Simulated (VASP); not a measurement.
Write the native input for VASP 6.6.1 that does the following.

```
Task                   : single point
Functional             : PBEsol
Potentials or basis    : VASP PAW PBE potentials, release 64 (Al, Ni)
Cutoff                 : 520 eV
k mesh                 : 16 × 16 × 16
Occupations            : gaussian, width 0.15 eV
Spin                   : no spin polarisation
Dipole correction      : no
Further INCAR settings : ALGO = Fast; EDIFF = 1e-07; NBANDS = 24
```

The structure of AlNi3 lies in POSCAR:

```
AlNi3
1.0
    0.0000000000      2.5640700979      3.3332911272
    2.5640700979      0.0000000000      3.3332911272
    2.5640700979      2.5640700979      0.0000000000
Al Ni
1 3
Direct
    0.5000000000      0.5000000000      0.5000000000
    0.2500000000      0.2500000000      0.2500000000
    0.0000000000      0.0000000000      0.0000000000
    0.7500000000      0.7500000000      0.7500000000
```

This cell differs from its parent crystal: ratio of the length along z to the lengths across it x 1.3, volume and fractional coordinates fixed.

These files were run (other wordings do the same):

INCAR

```
SYSTEM = AlNi3
ALGO = Fast
EDIFF = 1E-7
ENCUT = 520
GGA = PS
ISIF = 2
ISMEAR = 0
LASPH = .True.
LCHARG = .False.
LREAL = .False.
LWAVE = .False.
NBANDS = 24
NELM = 100
PREC = Accurate
SIGMA = 0.15
```

KPOINTS

```
k-points
0
Gamma
  16 16 16
  0 0 0
```

Potentials or basis: VASP PAW PBE potentials, release 64 (Al, Ni).

Run with:

```bash
$ cat potpaw_PBE.64/Al/POTCAR potpaw_PBE.64/Ni/POTCAR > POTCAR
$ mpirun -np 1 vasp_std > vasp.out
```

Results of the run:

* Pressure: 0.0 GPa
* Band gap on the k mesh: zero (an odd number of electrons rules out a gap without spin polarisation)

Caveat: the PAW data sets were made with another functional, which shifts forces and pressure a little.

It took 3 min on 1 thread of Intel(R) Xeon(R) 6975P-C (Granite Rapids), on a shared host, peak memory 0.41 GiB.
